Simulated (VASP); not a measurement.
# Sb2Se5 (P-3m1) in VASP: single point with PBE

Aim: the single point of Sb2Se5 with PBE.

Everything below comes from runs of VASP 6.6.1. Logs are shortened: lines on timing, memory, paths and dates and some standing lists are left out, and cuts for length are marked.

## (1) The cell of the first run

The structure is trigonal, space group P-3m1 (No. 164). Conventional cell: a = 4.003 Å, b = 4.003 Å, c = 15.450 Å, α = 90.00°, β = 90.00°, γ = 120.00°. Within 3.7 Å of Sb (site symmetry 3m) lie 6 Se at 2.80 to 3.00 Å. Se (site symmetry 3m) has 1 Se at 2.19 Å within 2.9 Å. Within 3.7 Å of Se (site symmetry 3m) lie 3 Sb at 2.80 Å. Within 4.2 Å of Se (site symmetry -3m) lie 6 Sb at 3.00 Å and 12 Se at 4.00 to 4.19 Å.

## (2) Single point, PBE

INCAR

```
SYSTEM = Sb2Se5
PREC = Accurate
ENCUT = 500
EDIFF = 1E-6
ISMEAR = 0
SIGMA = 0.1
LREAL = .False.
LASPH = .True.
NELM = 120
ALGO = Normal
ISIF = 2
LWAVE = .False.
LCHARG = .True.
GGA = PE
LELF = .True.
LVHAR = .True.
NBANDS = 29
GGA_COMPAT = .False.
```

KPOINTS

```
Automatic mesh
0
Gamma
  6 6 1
  0 0 0
```

POSCAR

```
Sb2Se5
1.0
    4.0028113951      0.0000000000      0.0000000000
   -2.0014056976      3.4665363547      0.0000000000
    0.0000000000      0.0000000000     15.4503888825
Sb Se
2 5
Direct
    0.6666666667      0.3333333333      0.8759533105
    0.3333333333      0.6666666667      0.1240466895
    0.0000000000      0.0000000000      0.4291202760
    0.0000000000      0.0000000000      0.5708797240
    0.3333333333      0.6666666667      0.7740523458
    0.6666666667      0.3333333333      0.2259476542
    0.0000000000      0.0000000000      0.0000000000
```

Potentials or basis: VASP PAW PBE potentials, release 64 (Sb, Se).

Launch:

```
> cat potpaw_PBE.64/Sb/POTCAR potpaw_PBE.64/Se/POTCAR > POTCAR
> mpirun -np 1 vasp_std > vasp.out
```

OUTCAR:

```text
SYSTEM = Sb2Se5
   PREC = Accurate
   ENCUT = 500
   EDIFF = 1E-6
   ISMEAR = 0
   LREAL = .False.
   LASPH = .True.
   NELM = 120
   ISIF = 2
   GGA = PE

 ion  position               nearest neighbor table
   1  0.667  0.333  0.876-   5 2.80   5 2.80   5 2.80   7 3.00   7 3.00   7 3.00
   2  0.333  0.667  0.124-   6 2.80   6 2.80   6 2.80   7 3.00   7 3.00   7 3.00
   3  0.000  0.000  0.429-   4 2.19
   4  0.000  0.000  0.571-   3 2.19
   5  0.333  0.667  0.774-   1 2.80   1 2.80   1 2.80
   6  0.667  0.333  0.226-   2 2.80   2 2.80   2 2.80
   7  0.000  0.000  0.000-   1 3.00   2 3.00   1 3.00   2 3.00   1 3.00   2 3.00

  LATTYP: Found a hexagonal cell.
 ALAT       =     4.0028113951
 C/A-ratio  =     3.8598843057

  Lattice vectors:

 A1 = (   4.0028113951,   0.0000000000,   0.0000000000)
 A2 = (  -2.0014056976,   3.4665363547,   0.0000000000)
 A3 = (   0.0000000000,   0.0000000000,  15.4503888825)

Analysis of symmetry for initial positions (statically):
=====================================================================
 Subroutine PRICEL returns:
 Original cell was already a primitive cell.

 Routine SETGRP: Setting up the symmetry group for a
 hexagonal supercell.

 Subroutine GETGRP returns: Found 12 space group operations
 (whereof 12 operations were pure point group operations)
 out of a pool of 24 trial point group operations.

The static configuration has the point symmetry D_3d.

Analysis of symmetry for dynamics (positions and initial velocities):
=====================================================================
 Subroutine PRICEL returns:
 Original cell was already a primitive cell.

 Routine SETGRP: Setting up the symmetry group for a
 hexagonal supercell.

 Subroutine GETGRP returns: Found 12 space group operations
 (whereof 12 operations were pure point group operations)
 out of a pool of 24 trial point group operations.

The dynamic configuration has the point symmetry D_3d.

 Subroutine INISYM returns: Found 12 space group operations
 (whereof 12 operations are pure point group operations),
 and found     1 'primitive' translations

----------------------------------------------------------------------------------------

                                     Primitive cell

  volume of cell :     214.3879

  direct lattice vectors                    reciprocal lattice vectors
     4.002811395  0.000000000  0.000000000     0.249824411  0.144236191  0.000000000
    -2.001405698  3.466536355  0.000000000     0.000000000  0.288472382  0.000000000
     0.000000000  0.000000000 15.450388883     0.000000000  0.000000000  0.064723290

  length of vectors
     4.002811395  4.002811395 15.450388883     0.288472382  0.288472382  0.064723290

  position of ions in fractional coordinates (direct lattice)
     0.666666667  0.333333333  0.875953311
     0.333333333  0.666666667  0.124046689
     0.000000000  0.000000000  0.429120276
     0.000000000  0.000000000  0.570879724
     0.333333333  0.666666667  0.774052346
     0.666666667  0.333333333  0.225947654
     0.000000000  0.000000000  0.000000000

  ion indices of the primitive-cell ions
   primitive index   ion index
                 1           1
                 2           2
                 3           3
                 4           4
                 5           5
                 6           6
                 7           7

----------------------------------------------------------------------------------------

 KPOINTS: Automatic mesh

Automatic generation of k-mesh.
 Grid dimensions read from file:
 generate k-points for:    6    6    1

 Generating k-lattice:

  Cartesian coordinates                     Fractional coordinates (reciprocal lattice)
     0.041637402  0.024039365  0.000000000     0.166666667  0.000000000  0.000000000
     0.000000000  0.048078730  0.000000000     0.000000000  0.166666667  0.000000000
     0.000000000  0.000000000  0.064723290     0.000000000  0.000000000  1.000000000

  Length of vectors
     0.048078730  0.048078730  0.064723290

  Shift w.r.t. Gamma in fractional coordinates (k-lattice)
     0.000000000  0.000000000  0.000000000

 Subroutine IBZKPT returns following result:
 ===========================================

 Found      7 irreducible k-points:

 Following reciprocal coordinates:
            Coordinates               Weight
  0.000000  0.000000  0.000000      1.000000
  0.166667  0.000000  0.000000      6.000000
  0.333333  0.000000  0.000000      6.000000
  0.500000  0.000000  0.000000      3.000000
  0.166667  0.166667  0.000000      6.000000
  0.333333  0.166667  0.000000     12.000000
  0.333333  0.333333  0.000000      2.000000
   k-points           NKPTS =      7   k-points in BZ     NKDIM =      7   number of bands    NBANDS=     29
   number of dos      NEDOS =    301   number of ions     NIONS =      7
   total plane-waves  NPLWV = 108000
   dimension x,y,z NGX =    30 NGY =   30 NGZ =  120
   dimension x,y,z NGXF=    60 NGYF=   60 NGZF=  240
   ions per type =               2   5
   NGX,Y,Z   is equivalent  to a cutoff of  12.46, 12.46, 12.91 a.u.
   NGXF,Y,Z  is equivalent  to a cutoff of  24.92, 24.92, 25.82 a.u.
 SYSTEM =  Sb2Se5
   PREC   = accura    normal or accurate (medium, high low for compatibility)
   ISTART =      0    job   : 0-new  1-cont  2-samecut
   ICHARG =      2    charge: 1-file 2-atom 10-const
   ISPIN  =      1    spin polarized calculation?
   LNONCOLLINEAR =      F non collinear calculations
   LSORBIT =      F    spin-orbit coupling
   LASPH  =      T    aspherical Exc in radial PAW
   ENCUT  =  500.0 eV  36.75 Ry    6.06 a.u.   7.30  7.30 28.17*2*pi/ulx,y,z
   NELM   =    120;   NELMIN=  2; NELMDL= -5     # of ELM steps
   EDIFF  = 0.1E-05   stopping-criterion for ELM
   LREAL  =      F    real-space projection
   EDIFFG = 0.1E-04   stopping-criterion for IOM
   NSW    =      0    number of steps for IOM
   IBRION =     -1    ionic relax: 0-MD 1-quasi-New 2-CG
   NFREE  =      0    steps in history (QN), initial steepest desc. (CG)
   ISIF   =      2    stress and relaxation
   ISYM   =      2    0-nonsym 1-usesym 2-fastsym
   POTIM  = 0.5000    time-step for ionic-motion
   TEBEG  =    0.0;   TEEND  =   0.0 temperature during run
   PSTRESS=    0.0 pullay stress
   NELECT =      40.0000    total number of electrons
   NUPDOWN=      -1.0000    fix difference up-down
   EMIN   =  10.00;   EMAX   =-10.00  energy-range for DOS
   EFERMI =   0.00;   METHOD = LEGACY
   ISMEAR =     0;   SIGMA  =   0.10  broadening in eV -4-tet -1-fermi 0-gaus
   EFERMI_NEDOS =   21; number of points for ismear=-14 and -15
   IALGO  =     38    algorithm
   IMIX   =      4    mixing-type and parameters
     AMIX     =   0.40;   BMIX     =  1.00
     AMIX_MAG =   1.60;   BMIX_MAG =  1.00
  volume/ion in A,a.u.               =      30.63       206.68
  Fermi-wavevector in a.u.,A,eV,Ry     =   0.935466  1.767775 11.906416  0.875097
  Thomas-Fermi vector in A             =   2.062376
   LORBIT       =      0    0 simple, 1 ext, 2 COOP (PROOUT), +10 PAW based schemes
   GGA     = PE    functional components
   LHFCALC =     F    Hartree Fock is set to
   AEXX    =    0.0000 exact exchange contribution
   IVDW    =     0    specifies the selected vdW correction
   LEPSILON=     F    determine dielectric tensor
   LRPA    =     F    only Hartree local field effects (RPA)
 non-spin polarized calculation
 Gauss-broadening in eV      SIGMA  =   0.10
  energy-cutoff  :      500.00
  volume of cell :      214.39
 maximum number of plane-waves:      5499
 NGX is ok and might be reduce to    30

 number of electron      40.0000004 magnetization

 Free energy of the ion-electron system (eV)
  ---------------------------------------------------
  ext. energy  EPLUGINS =         0.00000000
  ---------------------------------------------------
  free energy    TOTEN  =       -26.38914548 eV

  energy without entropy =      -26.36984921  energy(sigma->0) =      -26.37949734

 E-fermi :   3.4495     XC(G=0):  -8.6412

 val. band max:        3.0230720839   @ k =   0.1667   0.1667   0.0000
 cond. band min:       3.4664470276   @ k =   0.3333   0.1667   0.0000
 fundamental gap:      0.4433749437
 Fermi energy:         3.4495119804

 k-point     1 :       0.0000    0.0000    0.0000
  band No.  band energies     occupation
      1     -11.4617      2.00000
      2     -11.1701      2.00000
      3     -10.7329      2.00000
      4      -9.8660      2.00000
      5      -7.6948      2.00000
      6      -5.7919      2.00000
[... 21 lines left out ...]
     28       6.5780      0.00000
     29       7.8901      0.00000

 k-point     2 :       0.1667    0.0000    0.0000
  band No.  band energies     occupation
      1     -11.3915      2.00000
      2     -10.9330      2.00000
      3     -10.5200      2.00000
      4      -9.7402      2.00000
      5      -7.6116      2.00000
      6      -5.7742      2.00000
[... 21 lines left out ...]
     28       6.8806      0.00000
     29       8.1724      0.00000

 k-point     3 :       0.3333    0.0000    0.0000
  band No.  band energies     occupation
      1     -11.2495      2.00000
      2     -10.2988      2.00000
      3      -9.9973      2.00000
      4      -9.5029      2.00000
      5      -7.4377      2.00000
      6      -6.0118      2.00000
[... 21 lines left out ...]
     28       7.1289      0.00000
     29       7.3191      0.00000

 k-point     4 :       0.5000    0.0000    0.0000
  band No.  band energies     occupation
      1     -11.1759      2.00000
      2      -9.7026      2.00000
      3      -9.6646      2.00000
      4      -9.5343      2.00000
      5      -7.3507      2.00000
      6      -6.4438      2.00000
[... 21 lines left out ...]
     28       6.7441      0.00000
     29       7.7336      0.00000

 k-point     5 :       0.1667    0.1667    0.0000
  band No.  band energies     occupation
      1     -11.2857      2.00000
      2     -10.4930      2.00000
      3     -10.1464      2.00000
      4      -9.5502      2.00000
      5      -7.4821      2.00000
      6      -5.8524      2.00000
[... 21 lines left out ...]
     28       7.1419      0.00000
     29       8.2947      0.00000

 k-point     6 :       0.3333    0.1667    0.0000
  band No.  band energies     occupation
      1     -11.1765      2.00000
      2      -9.8252      2.00000
      3      -9.6675      2.00000
      4      -9.4214      2.00000
      5      -7.3492      2.00000
      6      -6.2655      2.00000
[... 21 lines left out ...]
     28       7.5276      0.00000
     29       7.6476      0.00000

 k-point     7 :       0.3333    0.3333    0.0000
  band No.  band energies     occupation
      1     -11.1397      2.00000
      2      -9.4849      2.00000
      3      -9.4849      2.00000
      4      -9.4218      2.00000
      5      -7.3046      2.00000
      6      -6.3236      2.00000
[... 21 lines left out ...]
     28       7.5358      0.00000
     29       9.6714      0.00000

------------------------ aborting loop because EDIFF is reached ----------------------------------------

  FORCE on cell =-STRESS in cart. coord.  units (eV):
  Direction    XX          YY          ZZ          XY          YZ          ZX
  --------------------------------------------------------------------------------------
  -------------------------------------------------------------------------------------
  Total       -0.3063389     -0.3063389      0.5120525      0.0000000      0.0000000     -0.0000000
  in kB       -2.2893510     -2.2893510      3.8267031      0.0000000      0.0000000     -0.0000000
  external PRESSURE =      -0.2506663 kB  Pullay stress =       0.0000000 kB

 VOLUME and BASIS-vectors are now :
 -----------------------------------------------------------------------------
  energy-cutoff  :      500.00
  volume of cell :      214.39
      direct lattice vectors                 reciprocal lattice vectors
     4.002811395  0.000000000  0.000000000     0.249824411  0.144236191  0.000000000
    -2.001405698  3.466536355  0.000000000     0.000000000  0.288472382  0.000000000
     0.000000000  0.000000000 15.450388883     0.000000000  0.000000000  0.064723290

 POSITION                                       TOTAL-FORCE (eV/Angst)
 -----------------------------------------------------------------------------------
      2.00141      1.15551     13.53382        -0.000000      0.000000      0.121993
     -0.00000      2.31102      1.91657         0.000000     -0.000000     -0.121993
      0.00000      0.00000      6.63008         0.000000      0.000000     -0.043234
      0.00000      0.00000      8.82031        -0.000000     -0.000000      0.043234
     -0.00000      2.31102     11.95941        -0.000000      0.000000     -0.122192
      2.00141      1.15551      3.49098         0.000000     -0.000000      0.122192
      0.00000      0.00000      0.00000         0.000000      0.000000      0.000000
 -----------------------------------------------------------------------------------
    total drift:                               -0.000000      0.000000      0.000000

  FREE ENERGIE OF THE ION-ELECTRON SYSTEM (eV)
  ---------------------------------------------------
  free  energy   TOTEN  =       -26.3891454803 eV

  energy  without entropy=      -26.3698492096  energy(sigma->0) =      -26.37949734
```

Wall time 47 s (1 thread of Intel Xeon 8481C, shared host); peak memory 0.32 GiB.

What came out:

| Quantity | Value |
| --- | --- |
| Free energy | -26.3891 eV |
| Pressure | 0.0 GPa |
| Largest force | 0.122 eV/Å |
| Band gap on the k mesh | zero (bands 20 and 21 overlap by 0.91 eV) |

Forces on the atoms (eV/Å):
```
Sb   0.000  0.000  0.122
Sb   0.000  0.000 -0.122
Se   0.000  0.000 -0.043
Se   0.000  0.000  0.043
Se   0.000  0.000 -0.122
Se   0.000  0.000  0.122
Se   0.000  0.000  0.000
```

Levels at points of the mesh, in eV from the Fermi level:
| k point | band 17 | band 18 | band 19 | band 20 | band 21 | band 22 | band 23 | band 24 |
| --- | --- | --- | --- | --- | --- | --- | --- | --- |
| (0.00, 0.00, 0.00) | -1.69 | -1.43 | -0.96 | 0.09 | 0.75 | 0.75 | 1.05 | 1.05 |
| (0.50, 0.00, 0.00) | -2.26 | -1.91 | -1.30 | -1.29 | 0.30 | 0.73 | 1.66 | 1.70 |

Caveat: the k points lie up to 0.41 Å⁻¹ apart, too coarse for converged energies and pressures of a metal; spin-orbit coupling is left out, which moves the levels of the heavy elements; this functional lacks dispersion, which binds layers or chains, so the pressure and a relaxed spacing across them are unreliable.

The gap in the log of VASP goes by the Fermi energy; the results here count the filled bands.